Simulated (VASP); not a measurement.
# CsRb2CrF6 (Fm-3m) in VASP: single point with PBE

Aim: the single point of CsRb2CrF6 with PBE.

Program: VASP 6.6.1. These are calculated values, not measurements. Logs are shortened: lines on timing, memory, paths and dates and some standing lists are left out, and cuts for length are marked.

## 1. The cell of the first run

It takes space group Fm-3m (No. 225, cubic). The conventional cell has a = 8.910 Å, b = 8.910 Å, c = 8.910 Å, α = 90.00°, β = 90.00°, γ = 90.00°. Within 2.6 Å of F (site symmetry 4mm) lie 1 Cr at 1.96 Å and 1 Cs at 2.49 Å. Rb (site symmetry -43m) has 12 F at 3.16 Å and 4 Cs at 3.86 Å and 4 Cr at 3.86 Å within 4.2 Å. Within 3.3 Å of Cs (site symmetry m-3m) lie 6 F at 2.49 Å. Within 2.6 Å of Cr (site symmetry m-3m) lie 6 F at 1.96 Å.

## 2. Single point, PBE

INCAR

```
PREC = Accurate
ENCUT = 600
EDIFF = 1E-6
ISMEAR = -1
SIGMA = 0.0879
LREAL = F
LASPH = T
NELM = 120
ALGO = Normal
ISIF = 2
LWAVE = F
LCHARG = F
GGA = PE
NBANDS = 52
GGA_COMPAT = F
```

KPOINTS

```
regular mesh
0
Gamma
  4 4 4
```

POSCAR

```
CsRb2CrF6
1.0
    0.0000000000      4.4551410000      4.4551410000
    4.4551410000      0.0000000000      4.4551410000
    4.4551410000      4.4551410000      0.0000000000
F Rb Cs Cr
6 2 1 1
Direct
    0.7800000000      0.2200000000      0.2200000000
    0.2200000000      0.7800000000      0.2200000000
    0.2200000000      0.7800000000      0.7800000000
    0.7800000000      0.2200000000      0.7800000000
    0.2200000000      0.2200000000      0.7800000000
    0.7800000000      0.7800000000      0.2200000000
    0.2500000000      0.2500000000      0.2500000000
    0.7500000000      0.7500000000      0.7500000000
    0.5000000000      0.5000000000      0.5000000000
    0.0000000000      0.0000000000      0.0000000000
```

Potentials or basis: VASP PAW PBE potentials, release 64 (F, Rb_sv, Cs_sv, Cr_pv).

Command:

```console
$ cat potpaw_PBE.64/F/POTCAR potpaw_PBE.64/Rb_sv/POTCAR potpaw_PBE.64/Cs_sv/POTCAR potpaw_PBE.64/Cr_pv/POTCAR > POTCAR
$ mpirun -np 1 vasp_std > vasp.out
```

OUTCAR:

```text
PREC = Accurate
   ENCUT = 600
   EDIFF = 1E-6
   ISMEAR = -1
   LREAL = F
   LASPH = T
   NELM = 120
   ISIF = 2
   GGA = PE

 ion  position               nearest neighbor table
   1  0.780  0.220  0.220-  10 1.96   9 2.49   7 3.16   8 3.16   8 3.16   7 3.16
   2  0.220  0.780  0.220-  10 1.96   9 2.49   7 3.16   8 3.16   8 3.16   7 3.16
   3  0.220  0.780  0.780-  10 1.96   9 2.49   8 3.16   8 3.16   7 3.16   7 3.16
   4  0.780  0.220  0.780-  10 1.96   9 2.49   8 3.16   8 3.16   7 3.16   7 3.16
   5  0.220  0.220  0.780-  10 1.96   9 2.49   7 3.16   8 3.16   8 3.16   7 3.16
   6  0.780  0.780  0.220-  10 1.96   9 2.49   8 3.16   8 3.16   7 3.16   7 3.16
   7  0.250  0.250  0.250-   1 3.16   4 3.16   6 3.16   2 3.16   3 3.16   6 3.16   3 3.16   4 3.16
                             5 3.16   1 3.16   2 3.16   5 3.16  10 3.86  10 3.86  10 3.86   9 3.86
   8  0.750  0.750  0.750-   3 3.16   4 3.16   6 3.16   1 3.16   2 3.16   6 3.16   1 3.16   4 3.16
                             5 3.16   2 3.16   3 3.16   5 3.16   9 3.86  10 3.86  10 3.86   9 3.86
   9  0.500  0.500  0.500-   1 2.49   2 2.49   3 2.49   4 2.49   5 2.49   6 2.49   7 3.86   7 3.86
                             7 3.86   8 3.86   8 3.86   8 3.86   8 3.86   7 3.86
  10  0.000  0.000  0.000-   1 1.96   2 1.96   3 1.96   4 1.96   5 1.96   6 1.96   8 3.86   8 3.86
                             8 3.86   7 3.86   7 3.86   7 3.86   8 3.86   7 3.86

  LATTYP: Found a face centered cubic cell.
 ALAT       =     8.9102820000

  Lattice vectors:

 A1 = (   0.0000000000,   4.4551410000,   4.4551410000)
 A2 = (   4.4551410000,   0.0000000000,   4.4551410000)
 A3 = (   4.4551410000,   4.4551410000,   0.0000000000)

Analysis of symmetry for initial positions (statically):
=====================================================================
 Subroutine PRICEL returns:
 Original cell was already a primitive cell.

 Routine SETGRP: Setting up the symmetry group for a
 face centered cubic supercell.

 Subroutine GETGRP returns: Found 48 space group operations
 (whereof 48 operations were pure point group operations)
 out of a pool of 48 trial point group operations.

The static configuration has the point symmetry O_h .

Analysis of symmetry for dynamics (positions and initial velocities):
=====================================================================
 Subroutine PRICEL returns:
 Original cell was already a primitive cell.

 Routine SETGRP: Setting up the symmetry group for a
 face centered cubic supercell.

 Subroutine GETGRP returns: Found 48 space group operations
 (whereof 48 operations were pure point group operations)
 out of a pool of 48 trial point group operations.

The dynamic configuration has the point symmetry O_h .
[... 109 lines left out ...]
   NELECT =      81.0000    total number of electrons
   NUPDOWN=      -1.0000    fix difference up-down
   EMIN   =  10.00;   EMAX   =-10.00  energy-range for DOS
   EFERMI =   0.00;   METHOD = LEGACY
   ISMEAR =    -1;   SIGMA  =   0.09  broadening in eV -4-tet -1-fermi 0-gaus
   EFERMI_NEDOS =   21; number of points for ismear=-14 and -15
   IALGO  =     38    algorithm
   IMIX   =      4    mixing-type and parameters
     AMIX     =   0.40;   BMIX     =  1.00
     AMIX_MAG =   1.60;   BMIX_MAG =  1.00
  volume/ion in A,a.u.               =      17.69       119.35
  Fermi-wavevector in a.u.,A,eV,Ry     =   1.261920  2.384682 21.666479  1.592441
  Thomas-Fermi vector in A             =   2.395354
   LORBIT       =      0    0 simple, 1 ext, 2 COOP (PROOUT), +10 PAW based schemes
   GGA     = PE    functional components
   LHFCALC =     F    Hartree Fock is set to
   AEXX    =    0.0000 exact exchange contribution
   IVDW    =     0    specifies the selected vdW correction
   LEPSILON=     F    determine dielectric tensor
   LRPA    =     F    only Hartree local field effects (RPA)
 non-spin polarized calculation
  energy-cutoff  :      600.00
  volume of cell :      176.85
 maximum number of plane-waves:      5961
   NGX = 25   NGY = 25   NGZ = 25

 number of electron      80.9999979 magnetization

 Free energy of the ion-electron system (eV)
  ---------------------------------------------------
  ext. energy  EPLUGINS =         0.00000000
  ---------------------------------------------------
  free energy    TOTEN  =       -47.47840684 eV

  energy without entropy =      -47.11949810  energy(sigma->0) =      -47.29895247

 E-fermi :   2.4775     XC(G=0):  -9.0950

 val. band max:        2.4759140217   @ k =  -0.2500   0.2500   0.0000
 cond. band min:       2.4794902366   @ k =  -0.2500   0.2500   0.0000
 fundamental gap:      0.0035762150
 Fermi energy:         2.4774921000

 k-point     1 :       0.0000    0.0000    0.0000
  band No.  band energies     occupation
      1     -41.4970      2.00000
      2     -41.4970      2.00000
      3     -41.4970      2.00000
      4     -24.8397      2.00000
      5     -24.8009      2.00000
      6     -21.8178      2.00000
[... 429 lines left out ...]
     51       8.4942      0.00000
     52       9.1704      0.00000

------------------------ aborting loop because EDIFF is reached ----------------------------------------

  FORCE on cell =-STRESS in cart. coord.  units (eV):
  Direction    XX          YY          ZZ          XY          YZ          ZX
  --------------------------------------------------------------------------------------
  -------------------------------------------------------------------------------------
  Total        6.7860622      6.7860622      6.7860622      0.0000000     -0.0000000     -0.0000000
  in kB       61.4771973     61.4771973     61.4771973      0.0000000     -0.0000000     -0.0000000
  external PRESSURE =      61.4771973 kB  Pullay stress =       0.0000000 kB

 VOLUME and BASIS-vectors are now :
 -----------------------------------------------------------------------------
  energy-cutoff  :      600.00
  volume of cell :      176.85
      direct lattice vectors                 reciprocal lattice vectors
     0.000000000  4.455141000  4.455141000    -0.112229894  0.112229894  0.112229894
     4.455141000  0.000000000  4.455141000     0.112229894 -0.112229894  0.112229894
     4.455141000  4.455141000  0.000000000     0.112229894  0.112229894 -0.112229894

 POSITION                                       TOTAL-FORCE (eV/Angst)
 -----------------------------------------------------------------------------------
      1.96026      4.45514      4.45514        -1.896612     -0.000000     -0.000000
      4.45514      1.96026      4.45514        -0.000000     -1.896612     -0.000000
      6.95002      4.45514      4.45514         1.896612     -0.000000     -0.000000
      4.45514      6.95002      4.45514        -0.000000      1.896612     -0.000000
      4.45514      4.45514      1.96026        -0.000000     -0.000000     -1.896612
      4.45514      4.45514      6.95002        -0.000000     -0.000000      1.896612
      2.22757      2.22757      2.22757        -0.000000     -0.000000      0.000000
      6.68271      6.68271      6.68271        -0.000000     -0.000000      0.000000
      4.45514      4.45514      4.45514        -0.000000     -0.000000      0.000000
      0.00000      0.00000      0.00000        -0.000000     -0.000000      0.000000
 -----------------------------------------------------------------------------------
    total drift:                                0.000000      0.000000      0.000000

  FREE ENERGIE OF THE ION-ELECTRON SYSTEM (eV)
  ---------------------------------------------------
  free  energy   TOTEN  =       -47.4784068405 eV

  energy  without entropy=      -47.1194980959  energy(sigma->0) =      -47.29895247
```

OSZICAR:

```text
N       E                     dE             d eps       ncg     rms          rms(c)
DAV:   1     0.779899493609E+03    0.77990E+03   -0.45785E+04   840   0.166E+03
DAV:   2     0.533200431586E+01   -0.77457E+03   -0.75388E+03  1032   0.397E+02
DAV:   3    -0.535617401642E+02   -0.58894E+02   -0.58329E+02   976   0.118E+02
DAV:   4    -0.561661294138E+02   -0.26044E+01   -0.25911E+01  1232   0.179E+01
DAV:   5    -0.562029623073E+02   -0.36833E-01   -0.36731E-01  1188   0.237E+00    0.221E+01
DAV:   6    -0.487895048130E+02    0.74135E+01   -0.47129E+01  1040   0.437E+01    0.129E+01
DAV:   7    -0.477528823827E+02    0.10366E+01   -0.82557E+00   900   0.276E+01    0.819E+00
DAV:   8    -0.475011579161E+02    0.25172E+00   -0.64704E-01  1044   0.573E+00    0.347E+00
DAV:   9    -0.474882579496E+02    0.12900E-01   -0.21774E-01  1072   0.279E+00    0.935E-01
DAV:  10    -0.474787222986E+02    0.95357E-02   -0.81546E-02   928   0.248E+00    0.370E-01
DAV:  11    -0.474791311323E+02   -0.40883E-03   -0.13704E-02  1020   0.918E-01    0.295E-01
DAV:  12    -0.474783684613E+02    0.76267E-03   -0.18583E-03  1072   0.372E-01    0.391E-02
DAV:  13    -0.474784031204E+02   -0.34659E-04   -0.38045E-04  1032   0.892E-02    0.262E-02
DAV:  14    -0.474784077885E+02   -0.46681E-05   -0.26766E-05  1024   0.265E-02    0.243E-02
DAV:  15    -0.474784065549E+02    0.12336E-05   -0.41928E-06   936   0.154E-02    0.956E-03
DAV:  16    -0.474784068405E+02   -0.28563E-06   -0.84705E-07   736   0.544E-03
   1 F= -.47478407E+02 E0= -.47298952E+02  d E =-.358909E+00
```

stdout:

```text
POSCAR found type information on POSCAR F RbCsCr
 POSCAR found :  4 types and      10 ions
 scaLAPACK will be used
 LDA part: xc-table for (Slater+PW92), standard interpolation
 POSCAR, INCAR and KPOINTS ok, starting setup
 FFT: planning ... GRIDC
 FFT: planning ... GRID_SOFT
 FFT: planning ... GRID
 WAVECAR not read
 entering main loop
```

Run time: 2 min. Hardware: 1 thread of Intel Xeon Platinum 8259CL at 2.50GHz (Skylake/Cascade Lake), shared host; peak memory 0.4 GiB.

What came out:

- Free energy: -47.4784 eV
- Pressure: 6.1 GPa
- Largest force: 1.897 eV/Å

Forces in eV/Å, atoms in the order of the input:
```
F   -1.897  0.000  0.000
F    0.000 -1.897  0.000
F    1.897  0.000  0.000
F    0.000  1.897  0.000
F    0.000  0.000 -1.897
F    0.000  0.000  1.897
Rb   0.000  0.000  0.000
Rb   0.000  0.000  0.000
Cs   0.000  0.000  0.000
Cr   0.000  0.000  0.000
```

Levels at points of the mesh, in eV from the Fermi level:
```
           k point  band 36  band 37  band 38  band 39  band 40  band 41  band 42  band 43  band 44  band 45
(0.00, 0.00, 0.00)    -4.46    -4.02    -4.02    -4.02    -0.06    -0.06    -0.06     1.70     1.70     2.58
(0.50, 0.00, 0.00)    -4.72    -4.55    -4.23    -4.23     0.01     0.01     0.02     2.02     2.02     4.52
(0.50, 0.50, 0.00)    -4.47    -3.76    -3.76    -3.60    -0.08     0.04     0.04     1.72     1.80     4.59
```

Caveat: spin-orbit coupling is left out, which moves the levels of the heavy elements; an odd number of electrons without spin polarisation forces a metal; a magnetic or distorted state may lie lower; the run has no spin polarisation; semilocal functionals often make such compounds metallic where correlation or magnetic order opens a gap, which also shifts bond lengths.
